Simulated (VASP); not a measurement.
# GaN in VASP: notebook

The runs below take GaN through single point, with PBE.

Everything below comes from runs of VASP 6.6.1. Logs are shortened: lines on timing, memory, paths and dates and some standing lists are left out, and cuts for length are marked.

### 1 The cell of the first run

The typed cell holds 12 atoms: a = 3.187 Å, b = 3.187 Å, c = 16.041 Å, α = 78.54°, β = 78.54°, γ = 60.00°.

### 2 Single point, PBE

The input, INCAR:

```
SYSTEM = GaN
ALGO = Normal
EDIFF = 1E-7
ENCUT = 520
GGA = PE
ISIF = 2
ISMEAR = 0
LASPH = .True.
LCHARG = .False.
LREAL = .False.
LWAVE = .False.
NBANDS = 66
NELM = 100
PREC = Accurate
SIGMA = 0.05
```

The input, KPOINTS:

```
k-points
0
Gamma
  10 10 2
  0 0 0
```

The input, POSCAR:

```
GaN
1.0
    2.2535006075     -2.2535006075      0.0000000000
    2.2535006075      0.0000000000     -2.2535006075
   12.0188201400      7.5115935750      7.5115935750
Ga N
6 6
Direct
    0.6250201400      0.6250201400      0.0624666667
   -0.5972298600     -0.5972298600      0.8958000000
    0.1805701400      0.1805701400      0.2291333333
    0.2916701400      0.2916701400      0.5624666667
   -0.2638798600     -0.2638798600      0.3958000000
   -0.1527798600     -0.1527798600      0.7291333333
    0.3750076400      0.3750076400      0.4374666667
    0.8194576400      0.8194576400      0.2708000000
   -0.0694423600     -0.0694423600      0.6041333333
    0.0416576400      0.0416576400      0.9374666667
   -0.5138923600     -0.5138923600      0.7708000000
    0.2639076400      0.2639076400      0.1041333333
```

Potentials or basis: VASP PAW PBE potentials, release 64 (Ga_d, N).

The run is started by

```console
cat potpaw_PBE.64/Ga_d/POTCAR potpaw_PBE.64/N/POTCAR > POTCAR
mpirun -np 1 vasp_std > vasp.out
```

OUTCAR:

```text
SYSTEM = GaN
   EDIFF = 1E-7
   ENCUT = 520
   GGA = PE
   ISIF = 2
   ISMEAR = 0
   LASPH = .True.
   LREAL = .False.
   NELM = 100
   PREC = Accurate

 ion  position               nearest neighbor table
   1  0.625  0.625  0.062-  12 1.95  12 1.95  12 1.95
   2  0.403  0.403  0.896-  11 1.95  10 1.95  10 1.95  10 1.95
   3  0.181  0.181  0.229-  12 1.95   8 1.95   8 1.95   8 1.95
   4  0.292  0.292  0.562-   9 1.95   9 1.95   9 1.95   7 1.95
   5  0.736  0.736  0.396-   8 1.95   7 1.95   7 1.95   7 1.95
   6  0.847  0.847  0.729-   9 1.95  11 1.95  11 1.95  11 1.95
   7  0.375  0.375  0.437-   4 1.95   5 1.95   5 1.95   5 1.95
   8  0.819  0.819  0.271-   5 1.95   3 1.95   3 1.95   3 1.95
   9  0.931  0.931  0.604-   4 1.95   4 1.95   4 1.95   6 1.95
  10  0.042  0.042  0.937-   2 1.95   2 1.95   2 1.95
  11  0.486  0.486  0.771-   2 1.95   6 1.95   6 1.95   6 1.95
  12  0.264  0.264  0.104-   1 1.95   1 1.95   1 1.95   3 1.95

  LATTYP: Found a trigonal (rhomboedric) cell.
 ALAT       =    15.7207686835
 COS(alpha) =     0.9794520407

  Lattice vectors:

 A1 = (   9.7653195325,   9.7650941825,   7.5115935750)
 A2 = (   7.5118189250,   9.7650941825,   9.7650941825)
 A3 = (   9.7653195325,   7.5115935750,   9.7650941825)

Analysis of symmetry for initial positions (statically):
=====================================================================
 Subroutine PRICEL returns:
 Original cell was already a primitive cell.

 Routine SETGRP: Setting up the symmetry group for a
 trigonal (rhombohedral) supercell.

 Subroutine GETGRP returns: Found  2 space group operations
 (whereof  2 operations were pure point group operations)
 out of a pool of 12 trial point group operations.

The static configuration has the point symmetry C_1h.

Analysis of symmetry for dynamics (positions and initial velocities):
=====================================================================
 Subroutine PRICEL returns:
 Original cell was already a primitive cell.

 Routine SETGRP: Setting up the symmetry group for a
 trigonal (rhombohedral) supercell.

 Subroutine GETGRP returns: Found  2 space group operations
 (whereof  2 operations were pure point group operations)
 out of a pool of 12 trial point group operations.

The dynamic configuration has the point symmetry C_1h.

 Subroutine INISYM returns: Found  2 space group operations
 (whereof  2 operations are pure point group operations),
 and found     1 'primitive' translations

----------------------------------------------------------------------------------------

                                     Primitive cell

  volume of cell :     137.3265

  direct lattice vectors                    reciprocal lattice vectors
     2.253500607 -2.253500607  0.000000000     0.123263779 -0.320490262  0.123263779
     2.253500607  0.000000000 -2.253500607     0.123263779  0.123263779 -0.320490262
    12.018820140  7.511593575  7.511593575     0.036979503  0.036979503  0.036979503

  length of vectors
     3.186931122  3.186931122 16.040577098     0.364831367  0.364831367  0.064050379

  position of ions in fractional coordinates (direct lattice)
     0.625020140  0.625020140  0.062466667
     0.402770140  0.402770140  0.895800000
     0.180570140  0.180570140  0.229133333
     0.291670140  0.291670140  0.562466667
     0.736120140  0.736120140  0.395800000
     0.847220140  0.847220140  0.729133333
     0.375007640  0.375007640  0.437466667
     0.819457640  0.819457640  0.270800000
     0.930557640  0.930557640  0.604133333
     0.041657640  0.041657640  0.937466667
     0.486107640  0.486107640  0.770800000
     0.263907640  0.263907640  0.104133333

  ion indices of the primitive-cell ions
   primitive index   ion index
                 1           1
                 2           2
                 3           3
                 4           4
                 5           5
                 6           6
[... 33 lines left out ...]
|           W WW W  AAAAAA  RRRRR   N  N N  II  N  N N  G  GGG   !            |
|           WW  WW  A    A  R   R   N   NN  II  N   NN  G    G                |
|           W    W  A    A  R    R  N    N  II  N    N   GGGG   !!!           |
|                                                                             |
|     Your reciprocal lattice and k-lattice belong to different lattice       |
|     classes:                                                                |
|                                                                             |
|        The reciprocal lattice is rhombohedral (trigonal),                   |
|        whereas your k-lattice is base-centered monoclinic.                  |
|                                                                             |
|     Results are often still useful ...                                      |
|                                                                             |
 -----------------------------------------------------------------------------

 WARNING: IBZKPT: internal override: KBLOWUP is changed to .FALSE.
      ... skipping the blow-up phase ...

 Subroutine IBZKPT returns following result:
 ===========================================

 Found     62 irreducible k-points:

 Following reciprocal coordinates:
            Coordinates               Weight
  0.000000  0.000000  0.000000      1.000000
  0.100000  0.000000  0.000000      4.000000
  0.200000  0.000000  0.000000      4.000000
  0.300000  0.000000  0.000000      4.000000
  0.400000  0.000000  0.000000      4.000000
  0.500000  0.000000  0.000000      2.000000
[... 16 lines left out ...]
  0.300000  0.300000  0.000000      2.000000
  0.400000  0.300000 -0.000000      4.000000
 [... further k-points ...]
   k-points           NKPTS =     62   k-points in BZ     NKDIM =     62   number of bands    NBANDS=     66
   number of dos      NEDOS =    301   number of ions     NIONS =     12
   total plane-waves  NPLWV =  69120
   dimension x,y,z NGX =    24 NGY =   24 NGZ =  120
   dimension x,y,z NGXF=    48 NGYF=   48 NGZF=  240
   ions per type =               6   6
   NGX,Y,Z   is equivalent  to a cutoff of  12.52, 12.52, 12.44 a.u.
   NGXF,Y,Z  is equivalent  to a cutoff of  25.04, 25.04, 24.87 a.u.
 SYSTEM =  GaN
   PREC   = accura    normal or accurate (medium, high low for compatibility)
   ISTART =      0    job   : 0-new  1-cont  2-samecut
   ICHARG =      2    charge: 1-file 2-atom 10-const
   ISPIN  =      1    spin polarized calculation?
   LNONCOLLINEAR =      F non collinear calculations
   LSORBIT =      F    spin-orbit coupling
   LASPH  =      T    aspherical Exc in radial PAW
   ENCUT  =  520.0 eV  38.22 Ry    6.18 a.u.   5.93  5.93 29.82*2*pi/ulx,y,z
   NELM   =    100;   NELMIN=  2; NELMDL= -5     # of ELM steps
   EDIFF  = 0.1E-06   stopping-criterion for ELM
   LREAL  =      F    real-space projection
   EDIFFG = 0.1E-05   stopping-criterion for IOM
   NSW    =      0    number of steps for IOM
   IBRION =     -1    ionic relax: 0-MD 1-quasi-New 2-CG
   NFREE  =      0    steps in history (QN), initial steepest desc. (CG)
   ISIF   =      2    stress and relaxation
   ISYM   =      2    0-nonsym 1-usesym 2-fastsym
   POTIM  = 0.5000    time-step for ionic-motion
   TEBEG  =    0.0;   TEEND  =   0.0 temperature during run
   PSTRESS=    0.0 pullay stress
   NELECT =     108.0000    total number of electrons
   NUPDOWN=      -1.0000    fix difference up-down
   EMIN   =  10.00;   EMAX   =-10.00  energy-range for DOS
   EFERMI =   0.00;   METHOD = LEGACY
   ISMEAR =     0;   SIGMA  =   0.05  broadening in eV -4-tet -1-fermi 0-gaus
   EFERMI_NEDOS =   21; number of points for ismear=-14 and -15
   IALGO  =     38    algorithm
   IMIX   =      4    mixing-type and parameters
     AMIX     =   0.40;   BMIX     =  1.00
     AMIX_MAG =   1.60;   BMIX_MAG =  1.00
  volume/ion in A,a.u.               =      11.44        77.23
  Fermi-wavevector in a.u.,A,eV,Ry     =   1.511117  2.855596 31.068543  2.283473
  Thomas-Fermi vector in A             =   2.621216
   LORBIT       =      0    0 simple, 1 ext, 2 COOP (PROOUT), +10 PAW based schemes
   GGA     = PE    functional components
   LHFCALC =     F    Hartree Fock is set to
   AEXX    =    0.0000 exact exchange contribution
   IVDW    =     0    specifies the selected vdW correction
   LEPSILON=     F    determine dielectric tensor
   LRPA    =     F    only Hartree local field effects (RPA)
 non-spin polarized calculation
 Gauss-broadening in eV      SIGMA  =   0.05
  energy-cutoff  :      520.00
  volume of cell :      137.33
 maximum number of plane-waves:      3734
   NGX = 11   NGY = 11   NGZ = 59

 number of electron     107.9999965 magnetization

 Free energy of the ion-electron system (eV)
  ---------------------------------------------------
  ext. energy  EPLUGINS =         0.00000000
  ---------------------------------------------------
  free energy    TOTEN  =       -71.71885648 eV

  energy without entropy =      -71.71885648  energy(sigma->0) =      -71.71885648

 E-fermi :   5.7237     XC(G=0): -11.7050

 val. band max:        5.4831590993   @ k =   0.0000   0.0000   0.5000
 cond. band min:       6.8354079264   @ k =   0.0000   0.0000   0.0000
 fundamental gap:      1.3522488271
 Fermi energy:         5.7237370357

 k-point     1 :       0.0000    0.0000    0.0000
  band No.  band energies     occupation
      1     -10.8075      2.00000
      2     -10.4649      2.00000
      3     -10.2587      2.00000
      4      -9.9722      2.00000
      5      -9.7237      2.00000
      6      -9.3259      2.00000
[... 1645 lines left out ...]
     65      13.5598      0.00000
     66      13.9330      0.00000

 [... further k-points ...]
[... 5 lines left out ...]
  --------------------------------------------------------------------------------------
  -------------------------------------------------------------------------------------
  Total        2.9982023      2.9975593      2.9975593      0.6826754      0.6821564      0.6826752
  in kB       34.9797932     34.9722911     34.9722911      7.9647211      7.9586658      7.9647185
  external PRESSURE =      34.9747918 kB  Pullay stress =       0.0000000 kB

 VOLUME and BASIS-vectors are now :
 -----------------------------------------------------------------------------
  energy-cutoff  :      520.00
  volume of cell :      137.33
      direct lattice vectors                 reciprocal lattice vectors
     2.253500607 -2.253500607  0.000000000     0.123263779 -0.320490262  0.123263779
     2.253500607  0.000000000 -2.253500607     0.123263779  0.123263779 -0.320490262
    12.018820140  7.511593575  7.511593575     0.036979503  0.036979503  0.036979503

 POSITION                                       TOTAL-FORCE (eV/Angst)
 -----------------------------------------------------------------------------------
      3.56774     -0.93926     -0.93926        -0.316065     -0.316448     -0.316448
     12.58174      5.82124      5.82124        -0.095780     -0.096109     -0.096109
      3.56774      1.31424      1.31424         0.120043      0.120346      0.120346
      8.07474      3.56774      3.56774         0.106446      0.106354      0.106354
      8.07474      1.31424      1.31424         0.108132      0.107978      0.107978
     12.58174      3.56774      3.56774         0.115249      0.115515      0.115515
      6.94799      2.44099      2.44099        -0.105227     -0.105233     -0.105233
      6.94799      0.18749      0.18749        -0.092532     -0.092350     -0.092350
     11.45499      2.44099      2.44099        -0.107823     -0.108007     -0.108007
     11.45499      6.94799      6.94799         0.486979      0.487280      0.487280
     11.45499      4.69449      4.69449        -0.153669     -0.153460     -0.153460
      2.44099      0.18749      0.18749        -0.065753     -0.065866     -0.065866
 -----------------------------------------------------------------------------------
    total drift:                                0.000947      0.000977      0.000977

  FREE ENERGIE OF THE ION-ELECTRON SYSTEM (eV)
  ---------------------------------------------------
  free  energy   TOTEN  =       -71.7188564762 eV

  energy  without entropy=      -71.7188564762  energy(sigma->0) =      -71.71885648
```

Wall time 8.9 min (1 thread of AMD EPYC 9R45 (Zen 5), shared host); peak memory 0.46 GiB.

What came out:

```
Free energy            : -71.7189 eV
Pressure               : 3.5 GPa
Largest force          : 0.844 eV/Å
Band gap on the k mesh : 1.35 eV, direct
```

Forces on the atoms (eV/Å):
```
Ga  -0.316 -0.316 -0.316
Ga  -0.096 -0.096 -0.096
Ga   0.120  0.120  0.120
Ga   0.106  0.106  0.106
Ga   0.108  0.108  0.108
Ga   0.115  0.116  0.116
N   -0.105 -0.105 -0.105
N   -0.093 -0.092 -0.092
N   -0.108 -0.108 -0.108
N    0.487  0.487  0.487
N   -0.154 -0.153 -0.153
N   -0.066 -0.066 -0.066
```

As with any semilocal functional, this PBE gap is likely too small.

### 3 Single point, PBE

The input, INCAR:

```
  PREC = Accurate
  ENCUT = 520
  EDIFF = 1E-6
  ISMEAR = 0
  SIGMA = 0.05
  LREAL = F
  LASPH = T
  NELM = 60
  ALGO = Normal
  ISIF = 2
  LWAVE = F
  LCHARG = T
  GGA = PE
  LELF = T
  LVHAR = T
  NBANDS = 66
```

The input, KPOINTS:

```
regular mesh
0
Gamma
  10 10 2
```

The input, POSCAR:

```
GaN
1.0
    2.2535006075     -2.2535006075      0.0000000000
    2.2535006075      0.0000000000     -2.2535006075
   10.5161859350      8.2629106775      8.2629106775
Ga N
6 6
Direct
    0.6458465267      0.6458465267      0.0624666667
   -0.2985701400     -0.2985701400      0.8958000000
    0.2569631933      0.2569631933      0.2291333333
    0.4791965267      0.4791965267      0.5624666667
   -0.1319201400     -0.1319201400      0.3958000000
    0.0903131933      0.0903131933      0.7291333333
    0.5208590267      0.5208590267      0.4374666667
    0.9097423600      0.9097423600      0.2708000000
    0.1319756933      0.1319756933      0.6041333333
    0.3542090267      0.3542090267      0.9374666667
   -0.2569076400     -0.2569076400      0.7708000000
    0.2986256933      0.2986256933      0.1041333333
```

Potentials or basis: VASP PAW PBE potentials, release 64 (Ga_d, N).

The run is started by

```console
cat potpaw_PBE.64/Ga_d/POTCAR potpaw_PBE.64/N/POTCAR > POTCAR
mpirun -np 1 vasp_std > vasp.out
```

OUTCAR:

```text
PREC = Accurate
   ENCUT = 520
   EDIFF = 1E-6
   ISMEAR = 0
   LREAL = F
   LASPH = T
   NELM = 60
   ISIF = 2
   GGA = PE

 ion  position               nearest neighbor table
   1  0.646  0.646  0.062-  12 1.95  12 1.95  12 1.95   2 2.60
   2  0.701  0.701  0.896-  10 1.95  11 1.95  10 1.95  10 1.95   1 2.60
   3  0.257  0.257  0.229-   8 1.95  12 1.95   8 1.95   8 1.95
   4  0.479  0.479  0.562-   9 1.95   9 1.95   7 1.95   9 1.95
   5  0.868  0.868  0.396-   7 1.95   8 1.95   7 1.95   7 1.95
[... 1907 lines left out ...]
  external PRESSURE =      53.0275171 kB  Pullay stress =       0.0000000 kB

 VOLUME and BASIS-vectors are now :
 -----------------------------------------------------------------------------
  energy-cutoff  :      520.00
  volume of cell :      137.33
      direct lattice vectors                 reciprocal lattice vectors
     2.253500607 -2.253500607  0.000000000     0.135592745 -0.308161296  0.135592745
     2.253500607  0.000000000 -2.253500607     0.135592745  0.135592745 -0.308161296
    10.516185935  8.262910678  8.262910678     0.036979503  0.036979503  0.036979503

 POSITION                                       TOTAL-FORCE (eV/Angst)
 -----------------------------------------------------------------------------------
      3.56774     -0.93926     -0.93926         0.099004      0.099358      0.099358
     12.58174      5.82124      5.82124        -0.573209     -0.573263     -0.573263
      3.56774      1.31424      1.31424         0.208136      0.208064      0.208064
      8.07474      3.56774      3.56774         0.091017      0.090971      0.090971
      8.07474      1.31424      1.31424         0.093260      0.093411      0.093411
      8.07474      5.82124      5.82124         0.115868      0.115753      0.115753
      6.94799      2.44099      2.44099        -0.090217     -0.090188     -0.090188
      6.94799      0.18749      0.18749        -0.055466     -0.055432     -0.055432
      6.94799      4.69449      4.69449        -0.093641     -0.093663     -0.093663
     11.45499      6.94799      6.94799        -0.145622     -0.146174     -0.146174
     11.45499      4.69449      4.69449        -0.150502     -0.150512     -0.150512
      2.44099      0.18749      0.18749         0.501373      0.501673      0.501673
 -----------------------------------------------------------------------------------
    total drift:                                0.000608      0.000628      0.000628

  FREE ENERGIE OF THE ION-ELECTRON SYSTEM (eV)
  ---------------------------------------------------
  free  energy   TOTEN  =       -70.9023532800 eV

  energy  without entropy=      -70.9023532800  energy(sigma->0) =      -70.90235328
```

OSZICAR:

```text
N       E                     dE             d eps       ncg     rms          rms(c)
DAV:   1     0.140619398126E+04    0.14062E+04   -0.46357E+04  9086   0.306E+03
DAV:   2     0.252378541999E+03   -0.11538E+04   -0.10951E+04  8200   0.825E+02
DAV:   3    -0.510330803768E+02   -0.30341E+03   -0.28876E+03 10016   0.261E+02
DAV:   4    -0.812537296699E+02   -0.30221E+02   -0.29728E+02  9758   0.851E+01
DAV:   5    -0.830659981331E+02   -0.18123E+01   -0.18055E+01 11528   0.218E+01    0.188E+01
DAV:   6    -0.703914289086E+02    0.12675E+02   -0.42033E+01 15024   0.649E+01    0.510E+00
DAV:   7    -0.709858187786E+02   -0.59439E+00   -0.75203E+00  9492   0.129E+01    0.473E+00
DAV:   8    -0.709155388918E+02    0.70280E-01   -0.59420E-01 12680   0.104E+01    0.171E+00
DAV:   9    -0.709009346428E+02    0.14604E-01   -0.16282E-01 11504   0.438E+00    0.593E-01
DAV:  10    -0.709021729402E+02   -0.12383E-02   -0.33784E-02  9984   0.190E+00    0.326E-01
DAV:  11    -0.709019456860E+02    0.22725E-03   -0.82837E-03 12648   0.113E+00    0.105E-01
DAV:  12    -0.709022663727E+02   -0.32069E-03   -0.25851E-03 10528   0.443E-01    0.608E-02
DAV:  13    -0.709023465286E+02   -0.80156E-04   -0.63471E-04  9928   0.294E-01    0.521E-02
DAV:  14    -0.709023585749E+02   -0.12046E-04   -0.11286E-04 10184   0.184E-01    0.375E-02
DAV:  15    -0.709023512001E+02    0.73748E-05   -0.76296E-05 12792   0.113E-01    0.820E-03
DAV:  16    -0.709023530944E+02   -0.18943E-05   -0.20393E-05  9968   0.351E-02    0.284E-03
DAV:  17    -0.709023532800E+02   -0.18561E-06   -0.26665E-06  7032   0.144E-02
   1 F= -.70902353E+02 E0= -.70902353E+02  d E =-.164228E-12
```

Wall time 9.2 min (1 thread of Intel Xeon Platinum 8488C (Sapphire Rapids), shared host); peak memory 0.49 GiB.

What came out:

| Quantity | Value |
| --- | --- |
| Free energy | -70.9024 eV |
| Pressure | 5.3 GPa |
| Largest force | 0.993 eV/Å |
| Band gap on the k mesh | 0.82 eV, indirect (least direct gap 0.83 eV) |

Forces on the atoms (eV/Å):
```
Ga   0.099  0.099  0.099
Ga  -0.573 -0.573 -0.573
Ga   0.208  0.208  0.208
Ga   0.091  0.091  0.091
Ga   0.093  0.093  0.093
Ga   0.116  0.116  0.116
N   -0.090 -0.090 -0.090
N   -0.055 -0.055 -0.055
N   -0.094 -0.094 -0.094
N   -0.146 -0.146 -0.146
N   -0.151 -0.151 -0.151
N    0.501  0.502  0.502
```

A k mesh can miss the band edges. PBE gaps usually lie below the measured ones, often by a third to a half.
